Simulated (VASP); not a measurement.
# Ti (I4/mmm) in VASP: notebook

Runs on Ti. Level: r2SCAN. Tasks: single point.

All numbers are computed with VASP 6.6.1; they aren't measurements. Logs are shortened: lines on timing, memory, paths and dates and some standing lists are left out, and cuts for length are marked.

## Step 1: The cell of the first run

The structure is tetragonal, space group I4/mmm (No. 139). Conventional cell: a = 3.327 Å, b = 3.327 Å, c = 3.194 Å, α = 90.00°, β = 90.00°, γ = 90.00°. Ti (site symmetry 4/mmm) has 14 Ti at 2.84 to 3.33 Å within 3.7 Å.

## Step 2: Single point, r2SCAN

POSCAR reads:

```
Ti
1.0
   -1.6634822458      1.6634822458      1.5969429560
    1.6634822458     -1.6634822458      1.5969429560
    1.6634822458      1.6634822458     -1.5969429560
Ti
1
Direct
    0.0000000000      0.0000000000      0.0000000000
```

INCAR.step1 reads:

```
SYSTEM = Ti
  ALGO = Normal
  EDIFF = 1E-4
  ENCUT = 520
  GGA = PE
  ISMEAR = 0
  LASPH = .True.
  LCHARG = .False.
  LREAL = .False.
  LWAVE = .True.
  NBANDS = 12
  NELM = 100
  PREC = Accurate
  SIGMA = 0.15
```

INCAR.step2 reads:

```
SYSTEM = Ti
  ALGO = Normal
  EDIFF = 1E-6
  ENCUT = 520
  ISIF = 2
  ISMEAR = 0
  ISTART = 1
  LASPH = .True.
  LCHARG = .False.
  LMIXTAU = .True.
  LREAL = .False.
  LWAVE = .False.
  METAGGA = R2SCAN
  NBANDS = 12
  NELM = 100
  PREC = Accurate
  SIGMA = 0.15
```

KPOINTS reads:

```
k-points
0
Gamma
  22 22 22
  0 0 0
```

Potentials or basis: VASP PAW PBE potentials, release 64 (Ti_sv).

The run is started by

```bash
> cat potpaw_PBE.64/Ti_sv/POTCAR > POTCAR
> cp INCAR.step1 INCAR
> mpirun -np 1 vasp_std > vasp.out
> cp INCAR.step2 INCAR
> mpirun -np 1 vasp_std > vasp.out
```

OUTCAR:

```text
SYSTEM = Ti
   EDIFF = 1E-6
   ENCUT = 520
   ISIF = 2
   ISMEAR = 0
   ISTART = 1
   LASPH = .True.
   LREAL = .False.
   METAGGA = R2SCAN
   NELM = 100
   PREC = Accurate

 ion  position               nearest neighbor table
   1  0.000  0.000  0.000-

  LATTYP: Found a body centered tetragonal cell.
 ALAT       =     3.3269644916
 C/A-ratio  =     0.9600000000

  Lattice vectors:

 A1 = (  -1.6634822458,   1.6634822458,   1.5969429560)
 A2 = (   1.6634822458,  -1.6634822458,   1.5969429560)
 A3 = (   1.6634822458,   1.6634822458,  -1.5969429560)

Analysis of symmetry for initial positions (statically):
=====================================================================
 Subroutine PRICEL returns:
 Original cell was already a primitive cell.

 Routine SETGRP: Setting up the symmetry group for a
 body centered tetragonal supercell.

 Subroutine GETGRP returns: Found 16 space group operations
 (whereof 16 operations were pure point group operations)
 out of a pool of 16 trial point group operations.

The static configuration has the point symmetry D_4h.

Analysis of symmetry for dynamics (positions and initial velocities):
=====================================================================
 Subroutine PRICEL returns:
 Original cell was already a primitive cell.

 Routine SETGRP: Setting up the symmetry group for a
 body centered tetragonal supercell.

 Subroutine GETGRP returns: Found 16 space group operations
 (whereof 16 operations were pure point group operations)
 out of a pool of 16 trial point group operations.

The dynamic configuration has the point symmetry D_4h.

 Subroutine INISYM returns: Found 16 space group operations
 (whereof 16 operations are pure point group operations),
 and found     1 'primitive' translations

----------------------------------------------------------------------------------------

                                     Primitive cell

  volume of cell :      17.6761

  direct lattice vectors                    reciprocal lattice vectors
    -1.663482246  1.663482246  1.596942956     0.000000000  0.300574293  0.313098222
     1.663482246 -1.663482246  1.596942956     0.300574293  0.000000000  0.313098222
     1.663482246  1.663482246 -1.596942956     0.300574293  0.300574293  0.000000000

  length of vectors
     2.843338385  2.843338385  2.843338385     0.434022352  0.434022352  0.425076242

[... 85 lines left out ...]
   ISYM   =      2    0-nonsym 1-usesym 2-fastsym
   POTIM  = 0.5000    time-step for ionic-motion
   TEBEG  =    0.0;   TEEND  =   0.0 temperature during run
   PSTRESS=    0.0 pullay stress
   NELECT =      12.0000    total number of electrons
   NUPDOWN=      -1.0000    fix difference up-down
   EMIN   =  10.00;   EMAX   =-10.00  energy-range for DOS
   EFERMI =   0.00;   METHOD = LEGACY
   ISMEAR =     0;   SIGMA  =   0.15  broadening in eV -4-tet -1-fermi 0-gaus
   EFERMI_NEDOS =   21; number of points for ismear=-14 and -15
   IALGO  =     38    algorithm
   IMIX   =      4    mixing-type and parameters
     AMIX     =   0.40;   BMIX     =  1.00
     AMIX_MAG =   1.60;   BMIX_MAG =  1.00
  volume/ion in A,a.u.               =      17.68       119.28
  Fermi-wavevector in a.u.,A,eV,Ry     =   1.438821  2.718977 28.166848  2.070205
  Thomas-Fermi vector in A             =   2.557745
   LORBIT       =      0    0 simple, 1 ext, 2 COOP (PROOUT), +10 PAW based schemes
   METAGGA = R2SCAN    functional components
   LHFCALC =     F    Hartree Fock is set to
   AEXX    =    0.0000 exact exchange contribution
   IVDW    =     0    specifies the selected vdW correction
   LEPSILON=     F    determine dielectric tensor
   LRPA    =     F    only Hartree local field effects (RPA)
 non-spin polarized calculation
 Gauss-broadening in eV      SIGMA  =   0.15
  energy-cutoff  :      520.00
  volume of cell :       17.68
 maximum number of plane-waves:       486
 NGX is ok and might be reduce to    24

 number of electron      12.0000000 magnetization

 Free energy of the ion-electron system (eV)
  ---------------------------------------------------
  ext. energy  EPLUGINS =         0.00000000
  ---------------------------------------------------
  free energy    TOTEN  =       -12.82589725 eV

  energy without entropy =      -12.80012378  energy(sigma->0) =      -12.81301051

 E-fermi :   7.9428     XC(G=0): -12.3105

 val. band max:        7.9420260419   @ k =  -0.0455  -0.3182   0.0455
 cond. band min:       7.9436768616   @ k =   0.5000   0.1818  -0.0000
 fundamental gap:      0.0016508197
 Fermi energy:         7.9428013648

 k-point     1 :       0.0000    0.0000    0.0000
  band No.  band energies     occupation
      1     -51.0164      2.00000
      2     -25.8410      2.00000
      3     -25.8373      2.00000
      4     -25.8373      2.00000
      5       1.6337      2.00000
      6       8.8484      0.00000
      7       9.1775      0.00000
      8       9.1775      0.00000
      9      10.5977      0.00000
     10      10.9786      0.00000
     11      25.6441      0.00000
     12      25.6441      0.00000
[... 331 lines left out ...]
 k-point    24 :      -0.4545    0.0455    0.0000
  band No.  band energies     occupation
      1     -50.8922      2.00000
      2     -26.4621      2.00000
      3     -26.0411      2.00000
      4     -25.8576      2.00000
      5       5.3597      2.00000
      6       7.5646      1.99964
      7       8.6098      0.00000
      8      10.8524      0.00000
      9      11.2178      0.00000
     10      12.1927      0.00000
     11      17.6020      0.00000
     12      21.7478      0.00000

 [... further k-points ...]

------------------------ aborting loop because EDIFF is reached ----------------------------------------

  FORCE on cell =-STRESS in cart. coord.  units (eV):
  Direction    XX          YY          ZZ          XY          YZ          ZX
  --------------------------------------------------------------------------------------
  -------------------------------------------------------------------------------------
  Total       -0.2086349     -0.2086349     -0.4111865      0.0000000      0.0000000     -0.0000000
  in kB      -18.9108824    -18.9108824    -37.2703673      0.0000000      0.0000000     -0.0000000
  external PRESSURE =     -25.0307107 kB  Pullay stress =       0.0000000 kB

 VOLUME and BASIS-vectors are now :
 -----------------------------------------------------------------------------
  energy-cutoff  :      520.00
  volume of cell :       17.68
      direct lattice vectors                 reciprocal lattice vectors
    -1.663482246  1.663482246  1.596942956     0.000000000  0.300574293  0.313098222
     1.663482246 -1.663482246  1.596942956     0.300574293  0.000000000  0.313098222
     1.663482246  1.663482246 -1.596942956     0.300574293  0.300574293  0.000000000

 POSITION                                       TOTAL-FORCE (eV/Angst)
 -----------------------------------------------------------------------------------
      0.00000      0.00000      0.00000        -0.000000     -0.000000      0.000000
 -----------------------------------------------------------------------------------
    total drift:                               -0.000000      0.000000      0.000000

  FREE ENERGIE OF THE ION-ELECTRON SYSTEM (eV)
  ---------------------------------------------------
  free  energy   TOTEN  =       -12.8258972499 eV

  energy  without entropy=      -12.8001237794  energy(sigma->0) =      -12.81301051
```

Run time: 10 min. Hardware: 1 thread of Intel Xeon Platinum 8259CL at 2.50GHz (Skylake/Cascade Lake), shared host; peak memory 0.29 GiB.

What came out:

```yaml
Free_energy: -12.8259 eV
Pressure: -2.5 GPa
Band_gap_on_the_k_mesh: zero (bands 6 and 7 overlap by 1.75 eV)
```

Caveat: the PAW data sets were made with another functional, which shifts forces and pressure a little.

## Step 3: Single point, r2SCAN

POSCAR reads:

```
Ti
1.0
   -1.6145276289      1.6145276289      1.6952540104
    1.6145276289     -1.6145276289      1.6952540104
    1.6145276289      1.6145276289     -1.6952540104
Ti
1
Direct
    0.0000000000      0.0000000000      0.0000000000
```

INCAR.step1 reads:

```
SYSTEM = Ti
  ALGO = Normal
  EDIFF = 1E-4
  ENCUT = 520
  GGA = PE
  ISMEAR = 0
  LASPH = .TRUE.
  LCHARG = .FALSE.
  LREAL = .FALSE.
  LWAVE = .TRUE.
  NBANDS = 12
  NELM = 60
  PREC = Accurate
  SIGMA = 0.15
```

INCAR.step2 reads:

```
SYSTEM = Ti
  ALGO = Normal
  EDIFF = 1E-6
  ENCUT = 520
  ISIF = 2
  ISMEAR = 0
  ISTART = 1
  LASPH = .TRUE.
  LCHARG = .FALSE.
  LMIXTAU = .TRUE.
  LREAL = .FALSE.
  LWAVE = .FALSE.
  METAGGA = R2SCAN
  NBANDS = 12
  NELM = 60
  PREC = Accurate
  SIGMA = 0.15
```

KPOINTS reads:

```
k-points
0
G
  22 22 22
  0 0 0
```

Potentials or basis: VASP PAW PBE potentials, release 64 (Ti_sv).

The run is started by

```bash
> cat potpaw_PBE.64/Ti_sv/POTCAR > POTCAR
> cp INCAR.step1 INCAR
> mpirun -np 1 vasp_std > vasp.out
> cp INCAR.step2 INCAR
> mpirun -np 1 vasp_std > vasp.out
```

It took 9.2 min on 1 thread of Intel Xeon Platinum 8259CL at 2.50GHz (Skylake/Cascade Lake), shared host; peak memory 0.29 GiB.

Results (log left out):

| Quantity | Value |
| --- | --- |
| Free energy | -12.8264 eV |
| Pressure | -2.5 GPa |
| Band gap on the k mesh | zero (bands 6 and 7 overlap by 1.73 eV) |

Stress tensor (GPa, compression positive):
```
-3.05  0.00  0.00
 0.00 -3.05  0.00
 0.00  0.00 -1.30
```

Levels at points of the mesh, in eV from the Fermi level:
| k point | band 2 | band 3 | band 4 | band 5 | band 6 | band 7 | band 8 | band 9 | band 10 | band 11 |
| --- | --- | --- | --- | --- | --- | --- | --- | --- | --- | --- |
| (0.00, 0.00, 0.00) | -33.79 | -33.79 | -33.78 | -6.31 | 1.00 | 1.00 | 1.37 | 2.63 | 3.05 | 17.38 |
| (0.50, 0.00, 0.00) | -34.44 | -33.98 | -33.78 | -2.55 | -0.17 | 0.79 | 2.64 | 3.22 | 4.35 | 8.84 |
| (0.50, 0.50, 0.00) | -34.44 | -34.00 | -33.81 | -2.53 | -0.61 | 1.13 | 3.13 | 3.31 | 4.40 | 9.22 |
| (0.50, 0.50, 0.50) | -34.27 | -34.21 | -34.21 | -2.27 | -2.15 | 3.99 | 4.04 | 4.04 | 7.64 | 9.09 |

Caveat: the PAW data sets were made with another functional, which shifts forces and pressure a little.
